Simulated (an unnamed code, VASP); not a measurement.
GaSb in VASP and in the unnamed code

File POSCAR:

```
GaSb
1.0
   -0.0306587880      3.0352200114      3.0352200114
    3.0352200114     -0.0306587880      3.0352200114
    3.0352200114      3.0352200114     -0.0306587880
Ga Sb
1 1
Direct
   -0.0007094209     -0.0007094209     -0.0007094209
    0.2507094209      0.2507094209      0.2507094209
```

The input INCAR.step1:

```
SYSTEM = GaSb
  ALGO = Normal
  EDIFF = 1E-4
  ENCUT = 520
  GGA = PE
  ISMEAR = -1
  LASPH = .True.
  LCHARG = .False.
  LREAL = .False.
  LWAVE = .True.
  NBANDS = 16
  NELM = 100
  PREC = Accurate
  SIGMA = 0.02
```

Contents of INCAR.step2:

```
SYSTEM = GaSb
  ALGO = Normal
  EDIFF = 1E-6
  ENCUT = 520
  ISIF = 2
  ISMEAR = -1
  ISTART = 1
  LASPH = .True.
  LCHARG = .False.
  LMIXTAU = .True.
  LREAL = .False.
  LWAVE = .False.
  METAGGA = R2SCAN
  NBANDS = 16
  NELM = 100
  PREC = Accurate
  SIGMA = 0.02
```

File KPOINTS:

```
k-points
0
Gamma
  8 8 8
  0 0 0
```

Input for the unnamed code:

```yaml
crystal:
  lattice:
    - [-0.030658788, 3.0352200114, 3.0352200114]
    - [3.0352200114, -0.030658788, 3.0352200114]
    - [3.0352200114, 3.0352200114, -0.030658788]
  atoms:
    - { symbol: Ga, position: [-0.0007094209, -0.0007094209, -0.0007094209] }
    - { symbol: Sb, position: [0.2507094209, 0.2507094209, 0.2507094209] }
kpoints:
  mp_grid: { grid: [8, 8, 8] }
  band_path:
    path:
      - [0.0, 0.0, 0.0]
      - [-0.5, -0.5, 0.0]
      - [-0.375, -0.375, 0.25]
      - [-0.375, 0.0, 0.375]
      - [0.0, 0.0, 0.5]
      - [-0.5, -0.25, 0.25]
      - [-0.009115, 0.000651, 0.007812]
    npoints: 1
hamiltonian:
  xc: r2scan
scf:
  occupations: { method: fermi_dirac, width: 0.02 }
  n_extra_bands: 4
output:
  forces: true
  stress: true
  eigenvalues: true
```

Change from the starting cell: shear_111 strain -1.5%.

Alike in both runs: task single point; functional r2SCAN; k mesh 8 × 8 × 8; occupations fermi-dirac, width 0.02 eV; no spin polarisation.

|  | VASP | unnamed code |
| --- | --- | --- |
| version | VASP 6.6.1 | unnamed code |
| potentials or method | VASP PAW PBE potentials, release 64 (Ga_d, Sb) | plane waves, PAW |
| plane-wave cutoff (eV) | 520 | 500 |
| valence electrons in the cell | 18 | 28 |

The unnamed code gave:

```
pressure (GPa)                                                : 0.8
traceless stress, the component that is largest in VASP (GPa) : 0.45
```

Problem. What did VASP give for the same quantities?

Solution. Pressure (GPa): 0.9; traceless stress, the component that is largest in VASP (GPa): 0.45.

VASP's potentials were made for PBE, not for r2SCAN. VASP's potentials hold 18 valence electrons a cell and the unnamed code's 28, so a difference there can come from the potentials and not from the codes.

Neither program's run includes spin-orbit coupling.

Run times:

|  | VASP | unnamed code |
| --- | --- | --- |
| wall time | not given | 4.7 s |
| run on | 1 core | 4 threads |
| processor | Intel Xeon 6975P-C (Granite Rapids) | Arm Neoverse V2 |
| launch command | `mpirun -np 1 vasp_std > vasp.out` | `dft run input.yaml --threads 4 --pin off --max-ram 4608MiB --backend cpu --events-out ev --progress --plain --runs-dir out` |

Each run was timed once on a host shared with other jobs, which can slow it. A run may also have computed things that aren't shown. The unnamed code was a development build. These times show the scale of the cost.
